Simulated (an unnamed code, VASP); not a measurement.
# Two plane-wave programs on BeS

```
S Be
1.0
     0.00000    2.42500    2.42500
     2.42500    0.00000    2.42500
     2.42500    2.42500    0.00000
S Be
1 1
Direct
  0.75000 0.75000 0.75000
  0.00000 0.00000 0.00000
```

Alike in both runs: functional PBEsol-based screened hybrid with a share of 0.25 of exact exchange and HFSCREEN = 0.207; k mesh 5 × 5 × 5; occupations fermi-dirac, width 0.05 eV; no spin polarisation.

|  | VASP | unnamed code |
| --- | --- | --- |
| version | VASP 6.6.1 | unnamed code |
| potentials or method | VASP PAW PBE potentials, release 64 (S, Be) | unnamed-code PAW |
| plane-wave cutoff (eV) | 520 | 420 |
| valence electrons in the cell | 8 | 8 |
| task | single point | band structure |

The unnamed code gave:

* gap on the k mesh at the Fermi level (eV): 4.26
* pressure (GPa): -1.2

Problem. Which values does VASP return?

Solution. gap on the k mesh at the Fermi level (eV): 4.25; pressure (GPa): -1.2.

VASP's potentials were made for PBE, not for PBEsol-based screened hybrid. The functional is the same, so the differences come from potentials, cutoffs and numerics.

The k mesh is coarse, so the values compare programs but aren't converged.

Time and hardware:

|  | VASP | unnamed code |
| --- | --- | --- |
| wall time | not given | 21 s |
| run on | 1 core | 2 threads |
| processor | AMD EPYC 7R13 (Zen 3) | AMD EPYC 7R13 (Zen 3) |
| GPUs | none | 1 NVIDIA H100 GPU |
| launch command | `mpirun -np 1 vasp_std > vasp.out` | not recorded |

Each time is that of a single run on a shared host, so it is rough. A time includes anything else that the run computed. The unnamed code was a development build. These times show the scale of the cost.
